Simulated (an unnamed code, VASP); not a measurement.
# One calculation of LiNbO, two programs

```xyz
3
Lattice="2.8501 0.0000 0.0000 0.0000 2.8501 0.0000 0.0000 0.0000 4.0035" Properties=species:S:1:pos:R:3 pbc="T T T"
Li    0.0000    0.0000    0.0000
Nb    1.4250    1.4250    0.0000
O     1.4250    1.4250    2.0017
```

Change from the starting cell: species swapped into the LiHPd type (P4/mmm, No. 123).

Alike in both runs: task relaxation of cell and atoms; functional PBE; k mesh 6 × 6 × 4; occupations gaussian, width 0.1 eV; no spin polarisation.

|  | VASP | unnamed code |
| --- | --- | --- |
| version | VASP 6.6.1 | unnamed code |
| potentials or method | VASP PAW PBE potentials, release 64 (Li_sv, Nb_sv, O_h), cutoff 1340 eV | scalar-relativistic, plane waves, PAW |
| valence electrons in the cell | 22 | 22 |

```csv
,VASP,unnamed code,unnamed code less VASP
"gap on the k mesh at the Fermi level, each at its own relaxed structure (eV)",none,none,-
relaxed volume (Å³/atom),18.94,19.37,+0.428
relaxed length of the cell vector where the two differ most in proportion (Å),3.829,3.872,+0.0427
```

A gap of «none» marks a metal or a gap that the smearing closes.

The k mesh is coarse, so the values compare programs but aren't converged. Noted on VASP's run: the volume moved by over 15 %.

Run times:

|  | VASP | unnamed code |
| --- | --- | --- |
| wall time | not given | 52 s |
| run on | 1 core | 1 thread |
| processor | AMD EPYC 9R45 (Zen 5) | Intel Xeon Platinum 8259CL (Skylake/Cascade Lake) |
| launch command | `mpirun -np 1 vasp_std > vasp.out` | `dft run input.yaml --threads 1 --pin off --max-ram 2560MiB --backend cpu --events-out ev --progress --plain --runs-dir out` |

Each run was timed once on a shared host, so it is rough. The unnamed code's time covers its whole relaxation, of 14 steps. The unnamed code was a development build. These times show the scale of the cost.
